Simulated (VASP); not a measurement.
Input of a VASP 6.6.1 run:

File INCAR:

```
SYSTEM = Mg4S
PREC = Accurate ; ENCUT = 600
EDIFF = 1E-6 ; ISMEAR = 0
SIGMA = 0.1 ; LREAL = .FALSE.
LASPH = .TRUE. ; NELM = 120
ALGO = Normal ; ISIF = 2
LWAVE = .FALSE. ; LCHARG = .FALSE.
GGA = PE ; NBANDS = 15
GGA_COMPAT = .FALSE.
```

KPOINTS

```
regular mesh
0
G
  6 6 2
  0 0 0
```

Contents of POSCAR:

```
Mg4S
1.0
    3.0029219331     -1.7800811046      0.0000000000
    3.0029219331      1.7800811046      0.0000000000
   -1.9657387656      0.0000000000     10.5854643417
Mg S
4 1
Direct
    0.6162203351      0.6162203351      0.8530094333
    0.2057458950      0.2057458950      0.6166242933
    0.7942541050      0.7942541050      0.3833757067
    0.3837796649      0.3837796649      0.1469905667
    0.0000000000      0.0000000000      0.0000000000
```

Potentials or basis: VASP PAW PBE potentials, release 64 (Mg, S).

Launch:

```sh
$ cat potpaw_PBE.64/Mg/POTCAR potpaw_PBE.64/S/POTCAR > POTCAR
$ mpirun -np 1 vasp_std > vasp.out
```

Task: Predict the largest force.

Result: 0.019 eV/Å.

Task: What does it give for the band gap on the k mesh?

Result: Zero (bands 7 and 8 overlap by 0.50 eV).

Task: Estimate the pressure.

Result: -0.1 GPa.

Forces on the atoms (eV/Å):
```
Mg   0.000  0.000 -0.017
Mg   0.000  0.000 -0.019
Mg   0.000  0.000  0.019
Mg   0.000  0.000  0.017
S    0.000  0.000  0.000
```

Caveat: semilocal functionals underestimate gaps, and a narrow one can read as zero.

Cost: the PBE single point behind this (5 atoms in its input) took 28 s on one MPI rank of AMD EPYC 9R45 (Zen 5). The host was shared with other jobs, which can slow a run.
